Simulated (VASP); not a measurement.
# C (R-3m) in VASP: a series of runs

C is run at these levels: PBE+D3(BJ); tasks: relaxation of shape and atoms at fixed volume.

Program: VASP 6.6.1. These are calculated values, not measurements. Logs are shortened: lines on timing, memory, paths and dates and some standing lists are left out, and cuts for length are marked.

## (1) The cell of the first run

Symmetry: R-3m, No. 166, trigonal system. The conventional cell has a = 2.428 Å, b = 2.428 Å, c = 18.856 Å, α = 90.00°, β = 90.00°, γ = 120.00°. C (site symmetry 3m) has 3 C at 1.40 Å within 1.9 Å. C (site symmetry 3m) has 3 C at 1.40 Å within 1.9 Å.

## (2) Relaxation of shape and atoms at fixed volume, PBE+D3(BJ) (8.02 Å³/atom)

The input, INCAR:

```
SYSTEM = C
ALGO = Normal
EDIFF = 1E-7
EDIFFG = -0.01
ENCUT = 600
GGA = PE
IBRION = 2
ISIF = 4
ISMEAR = 0
IVDW = 12
LASPH = .TRUE.
LCHARG = .FALSE.
LREAL = .FALSE.
LWAVE = .FALSE.
NELM = 100
NSW = 50
PREC = Accurate
SIGMA = 0.01
```

The input, KPOINTS:

```
k-points
0
G
  18 18 18
  0 0 0
```

The input, POSCAR:

```
C
1.0
    1.2142046095      0.7010213582      6.2853443016
   -1.2142046095      0.7010213582      6.2853443016
    0.0000000000     -1.4020427163      6.2853443016
C
4
Direct
    0.9188818109      0.9188818109      0.9188818109
    0.2521605537      0.2521605537      0.2521605537
    0.7478394463      0.7478394463      0.7478394463
    0.0811181891      0.0811181891      0.0811181891
```

Potentials or basis: VASP PAW PBE potentials, release 64 (C).

Run with:

```console
cat potpaw_PBE.64/C/POTCAR > POTCAR
mpirun -np 1 vasp_std > vasp.out
```

OUTCAR:

```text
SYSTEM = C
   EDIFF = 1E-7
   EDIFFG = -0.01
   ENCUT = 600
   GGA = PE
   IBRION = 2
   ISIF = 4
   ISMEAR = 0
   IVDW = 12
   LASPH = .TRUE.
   LREAL = .FALSE.
   NELM = 100
   NSW = 50
   PREC = Accurate
 IVDW          = 12

 ion  position               nearest neighbor table
   1  0.919  0.919  0.919-   2 1.40   2 1.40   2 1.40
   2  0.252  0.252  0.252-   1 1.40   1 1.40   1 1.40
   3  0.748  0.748  0.748-   4 1.40   4 1.40   4 1.40
   4  0.081  0.081  0.081-   3 1.40   3 1.40   3 1.40

  LATTYP: Found a trigonal (rhomboedric) cell.
 ALAT       =     6.4398196223
 COS(alpha) =     0.9289005332

  Lattice vectors:

 A1 = (   1.2142046095,   0.7010213582,   6.2853443016)
 A2 = (  -1.2142046095,   0.7010213582,   6.2853443016)
 A3 = (   0.0000000000,  -1.4020427163,   6.2853443016)

Analysis of symmetry for initial positions (statically):
=====================================================================
 Subroutine PRICEL returns:
 Original cell was already a primitive cell.

 Routine SETGRP: Setting up the symmetry group for a
 trigonal (rhombohedral) supercell.

 Subroutine GETGRP returns: Found 12 space group operations
 (whereof 12 operations were pure point group operations)
 out of a pool of 12 trial point group operations.

The static configuration has the point symmetry D_3d.

Analysis of symmetry for dynamics (positions and initial velocities):
=====================================================================
 Subroutine PRICEL returns:
 Original cell was already a primitive cell.

 Routine SETGRP: Setting up the symmetry group for a
 trigonal (rhombohedral) supercell.

 Subroutine GETGRP returns: Found 12 space group operations
 (whereof 12 operations were pure point group operations)
 out of a pool of 12 trial point group operations.

The dynamic configuration has the point symmetry D_3d.

 Subroutine INISYM returns: Found 12 space group operations
 (whereof 12 operations are pure point group operations),
 and found     1 'primitive' translations

----------------------------------------------------------------------------------------

                                     Primitive cell

  volume of cell :      32.0999

  direct lattice vectors                    reciprocal lattice vectors
     1.214204610  0.701021358  6.285344302     0.411792210  0.237748344  0.053033425
    -1.214204610  0.701021358  6.285344302    -0.411792210  0.237748344  0.053033425
     0.000000000 -1.402042716  6.285344302     0.000000000 -0.475496687  0.053033425

  length of vectors
     6.439819622  6.439819622  6.439819622     0.478445027  0.478445027  0.478445027

  position of ions in fractional coordinates (direct lattice)
     0.918881811  0.918881811  0.918881811
     0.252160554  0.252160554  0.252160554
     0.747839446  0.747839446  0.747839446
     0.081118189  0.081118189  0.081118189

  ion indices of the primitive-cell ions
   primitive index   ion index
                 1           1
                 2           2
                 3           3
                 4           4

----------------------------------------------------------------------------------------

 KPOINTS: k-points

Automatic generation of k-mesh.
 Grid dimensions read from file:
 generate k-points for:   18   18   18

 Generating k-lattice:

  Cartesian coordinates                     Fractional coordinates (reciprocal lattice)
     0.022877345  0.013208241  0.002946301     0.055555556  0.000000000  0.000000000
    -0.022877345  0.013208241  0.002946301     0.000000000  0.055555556  0.000000000
     0.000000000 -0.026416483  0.002946301     0.000000000  0.000000000  0.055555556

  Length of vectors
     0.026580279  0.026580279  0.026580279

  Shift w.r.t. Gamma in fractional coordinates (k-lattice)
     0.000000000  0.000000000  0.000000000

 Subroutine IBZKPT returns following result:
 ===========================================

 Found    580 irreducible k-points:

 Following reciprocal coordinates:
            Coordinates               Weight
  0.000000  0.000000  0.000000      1.000000
  0.055556  0.000000  0.000000      6.000000
  0.111111  0.000000  0.000000      6.000000
  0.166667  0.000000  0.000000      6.000000
  0.222222  0.000000  0.000000      6.000000
  0.277778 -0.000000 -0.000000      6.000000
[... 16 lines left out ...]
 -0.277778  0.055556  0.000000     12.000000
 -0.222222  0.055556 -0.000000     12.000000
 [... further k-points ...]
   k-points           NKPTS =    580   k-points in BZ     NKDIM =    580   number of bands    NBANDS=     12
   number of dos      NEDOS =    301   number of ions     NIONS =      4
   total plane-waves  NPLWV = 157464
   dimension x,y,z NGX =    54 NGY =   54 NGZ =   54
   dimension x,y,z NGXF=   108 NGYF=  108 NGZF=  108
   ions per type =               4
   NGX,Y,Z   is equivalent  to a cutoff of  13.94, 13.94, 13.94 a.u.
   NGXF,Y,Z  is equivalent  to a cutoff of  27.88, 27.88, 27.88 a.u.
 SYSTEM =  C
   PREC   = accura    normal or accurate (medium, high low for compatibility)
   ISTART =      0    job   : 0-new  1-cont  2-samecut
   ICHARG =      2    charge: 1-file 2-atom 10-const
   ISPIN  =      1    spin polarized calculation?
   LNONCOLLINEAR =      F non collinear calculations
   LSORBIT =      F    spin-orbit coupling
   LASPH  =      T    aspherical Exc in radial PAW
   ENCUT  =  600.0 eV  44.10 Ry    6.64 a.u.  12.86 12.86 12.86*2*pi/ulx,y,z
   NELM   =    100;   NELMIN=  2; NELMDL= -5     # of ELM steps
   EDIFF  = 0.1E-06   stopping-criterion for ELM
   LREAL  =      F    real-space projection
   EDIFFG = -.1E-01   stopping-criterion for IOM
   NSW    =     50    number of steps for IOM
   IBRION =      2    ionic relax: 0-MD 1-quasi-New 2-CG
   NFREE  =      1    steps in history (QN), initial steepest desc. (CG)
   ISIF   =      4    stress and relaxation
   ISYM   =      2    0-nonsym 1-usesym 2-fastsym
   POTIM  = 0.5000    time-step for ionic-motion
   TEBEG  =    0.0;   TEEND  =   0.0 temperature during run
   PSTRESS=    0.0 pullay stress
   NELECT =      16.0000    total number of electrons
   NUPDOWN=      -1.0000    fix difference up-down
   EMIN   =  10.00;   EMAX   =-10.00  energy-range for DOS
   EFERMI =   0.00;   METHOD = LEGACY
   ISMEAR =     0;   SIGMA  =   0.01  broadening in eV -4-tet -1-fermi 0-gaus
   EFERMI_NEDOS =   21; number of points for ismear=-14 and -15
   IALGO  =     38    algorithm
   IMIX   =      4    mixing-type and parameters
     AMIX     =   0.40;   BMIX     =  1.00
     AMIX_MAG =   1.60;   BMIX_MAG =  1.00
  volume/ion in A,a.u.               =       8.02        54.16
  Fermi-wavevector in a.u.,A,eV,Ry     =   1.298017  2.452896 22.923746  1.684848
  Thomas-Fermi vector in A             =   2.429372
   LORBIT       =      0    0 simple, 1 ext, 2 COOP (PROOUT), +10 PAW based schemes
   GGA     = PE    functional components
   LHFCALC =     F    Hartree Fock is set to
   AEXX    =    0.0000 exact exchange contribution
   IVDW    =    12    specifies the selected vdW correction
   LEPSILON=     F    determine dielectric tensor
   LRPA    =     F    only Hartree local field effects (RPA)
 conjugate gradient relaxation of ions
 non-spin polarized calculation
 Gauss-broadening in eV      SIGMA  =   0.01
  energy-cutoff  :      600.00
  volume of cell :       32.10
 maximum number of plane-waves:      1089
 NGX is ok and might be reduce to    54

--------------------------------------- Ionic step        1  -------------------------------------------

 number of electron      16.0000000 magnetization

 Free energy of the ion-electron system (eV)
  ---------------------------------------------------
  ext. energy  EPLUGINS =         0.00000000
  ---------------------------------------------------
  free energy    TOTEN  =       -36.67120483 eV

  energy without entropy =      -36.67120483  energy(sigma->0) =      -36.67120483

------------------------ aborting loop because EDIFF is reached ----------------------------------------

 Edisp (eV)   -0.67249

 E8    (eV) :    -0.1921

  FORCE on cell =-STRESS in cart. coord.  units (eV):
  Direction    XX          YY          ZZ          XY          YZ          ZX
  --------------------------------------------------------------------------------------
  -------------------------------------------------------------------------------------
  Total       4.46499     4.46499     1.09429     0.00000     0.00000     0.00000
  in kB     222.85766   222.85766    54.61867     0.00000     0.00000     0.00000
  external pressure =      166.78 kB  Pullay stress =        0.00 kB
[... 65 lines left out ...]
  energy  without entropy=      -37.3698567941  energy(sigma->0) =      -37.36985679

--------------------------------------- Ionic step        3  -------------------------------------------

 number of electron      16.0000000 magnetization

 Free energy of the ion-electron system (eV)
  ---------------------------------------------------
  ext. energy  EPLUGINS =         0.00000000
  ---------------------------------------------------
  free energy    TOTEN  =       -36.68613205 eV

  energy without entropy =      -36.68613205  energy(sigma->0) =      -36.68613205

 E-fermi :   5.5528     XC(G=0): -10.9261

 val. band max:        5.4620927827   @ k =  -0.3333   0.2778   0.0000
 cond. band min:       5.7957303171   @ k =  -0.3333   0.3333   0.0000
 fundamental gap:      0.3336375344
 Fermi energy:         5.5527690238

 k-point     1 :       0.0000    0.0000    0.0000
  band No.  band energies     occupation
      1     -14.3396      2.00000
      2     -13.7726      2.00000
      3      -3.4777      2.00000
      4      -0.5041      2.00000
      5       2.5848      2.00000
      6       2.5848      2.00000
      7       2.5906      2.00000
      8       2.5906      2.00000
      9      10.6454      0.00000
     10      14.0259      0.00000
     11      14.0285      0.00000
     12      14.0467      0.00000
[... 331 lines left out ...]
 k-point    24 :      -0.2222    0.0556   -0.0000
  band No.  band energies     occupation
      1     -12.7769      2.00000
      2     -12.2641      2.00000
      3      -1.9151      2.00000
      4      -1.7880      2.00000
      5      -1.5792      2.00000
      6       0.2962      2.00000
      7       0.3383      2.00000
      8       1.1727      2.00000
      9      12.3994      0.00000
     10      12.5769      0.00000
     11      13.1205      0.00000
     12      14.0879      0.00000

 [... further k-points ...]

------------------------ aborting loop because EDIFF is reached ----------------------------------------

 Edisp (eV)   -0.68957

 E8    (eV) :    -0.1974

  FORCE on cell =-STRESS in cart. coord.  units (eV):
  Direction    XX          YY          ZZ          XY          YZ          ZX
  --------------------------------------------------------------------------------------
  -------------------------------------------------------------------------------------
  Total       1.49207     1.49207     1.49223    -0.00000     0.00000    -0.00000
  in kB      74.47247    74.47247    74.48048    -0.00000     0.00000    -0.00000
  external pressure =       74.48 kB  Pullay stress =        0.00 kB
[... 19 lines left out ...]
  FREE ENERGIE OF THE ION-ELECTRON SYSTEM (eV)
  ---------------------------------------------------
  free  energy   TOTEN  =       -37.3756987257 eV

  energy  without entropy=      -37.3756987257  energy(sigma->0) =      -37.37569873

 reached required accuracy - stopping structural energy minimisation
```

Run time: 28 min. Hardware: 1 thread of Intel Xeon 6975P-C (Granite Rapids), shared host; peak memory 0.54 GiB.

What came out:

| Item | Value |
| --- | --- |
| Free energy | -37.3757 eV |
| Energy gained by relaxing | 8.0 meV/atom |
| Ionic steps | 3 |
| Pressure after relaxing | 7.4 GPa |
| Largest force after relaxing | 0.009 eV/Å |
| Dispersion energy per atom | -0.172 eV |

Forces in eV/Å, atoms in the order of the input:
```
C    0.000  0.000  0.009
C    0.000  0.000 -0.004
C    0.000  0.000  0.004
C    0.000  0.000 -0.009
```

Step by step:
```tsv
step	energy change (eV)	largest force (eV/Å)	pressure (GPa)	volume (Å³)
1	0.0000	0.0036	16.68	32.10
2	-0.0262	0.0142	3.66	32.10
3	-0.0320	0.0091	7.45	32.10
```

Final structure:
```
C
1.0
     1.22585    0.70774    6.16650
    -1.22585    0.70774    6.16650
     0.00000   -1.41549    6.16650
C
4
Direct
  0.91888 0.91888 0.91888
  0.25215 0.25215 0.25215
  0.74785 0.74785 0.74785
  0.08112 0.08112 0.08112
```

## (3) Relaxation of shape and atoms at fixed volume, PBE+D3(BJ) (8.30 Å³/atom)

This run uses another cell than the first one, of 8.30 Å³/atom.

The input, INCAR:

```
PREC     = Accurate       # precision mode
ENCUT    = 600            # plane-wave cutoff, eV
EDIFF    = 1E-7           # SCF threshold, eV
ISMEAR   = 0              # smearing method
SIGMA    = 0.01           # smearing width, eV
LREAL    = False          # projectors in reciprocal space
LASPH    = True           # aspherical terms in the spheres
NELM     = 80             # most SCF steps
ALGO     = Normal         # electronic algorithm
ISIF     = 4              # what is computed and relaxed
LWAVE    = False          # write WAVECAR
LCHARG   = False          # write CHGCAR
GGA      = PE             # functional
IVDW     = 12             # dispersion correction
IBRION   = 2              # ionic algorithm
NSW      = 50             # ionic steps
EDIFFG   = -0.01          # ionic threshold
```

The input, KPOINTS:

```
regular mesh
0
Gamma
  18 18 18
```

The input, POSCAR:

```
C
1.0
    1.2165665697      0.7023850365      6.4744039285
   -1.2165665697      0.7023850365      6.4744039285
    0.0000000000     -1.4047700730      6.4744039285
C
4
Direct
    0.9188444873      0.9188444873      0.9188444873
    0.2521423458      0.2521423458      0.2521423458
    0.7478576542      0.7478576542      0.7478576542
    0.0811555127      0.0811555127      0.0811555127
```

Potentials or basis: VASP PAW PBE potentials, release 64 (C).

Run with:

```console
cat potpaw_PBE.64/C/POTCAR > POTCAR
mpirun -np 1 vasp_std > vasp.out
```

Run time: 27 min. Hardware: 1 thread of Intel Xeon 6975P-C (Granite Rapids), shared host; peak memory 0.55 GiB.

The run converged. Its results:

```
Free energy                  : -37.4190 eV
Energy gained by relaxing    : 7.8 meV/atom
Ionic steps                  : 3
Pressure after relaxing      : 4.5 GPa
Largest force after relaxing : 0.006 eV/Å
Dispersion energy per atom   : -0.167 eV
```

Forces on the atoms (eV/Å):
```
C    0.000  0.000  0.006
C    0.000  0.000 -0.004
C    0.000  0.000  0.004
C    0.000  0.000 -0.006
```

The path:
```
step  energy change (eV)  largest force (eV/Å)  pressure (GPa)  volume (Å³)
   1              0.0000                0.0039           13.49        33.19
   2             -0.0266                0.0084            1.28        33.19
   3             -0.0311                0.0055            4.53        33.19
```

Final structure:
```yaml
crystal:
  lattice:
    - [1.22827, 0.70914, 6.35158]
    - [-1.22827, 0.70914, 6.35158]
    - [0.00000, -1.41829, 6.35158]
  atoms:
    - { symbol: C, position: [0.91884, 0.91884, 0.91884] }
    - { symbol: C, position: [0.25214, 0.25214, 0.25214] }
    - { symbol: C, position: [0.74786, 0.74786, 0.74786] }
    - { symbol: C, position: [0.08116, 0.08116, 0.08116] }
```

(Continued in part 2 of 2.)
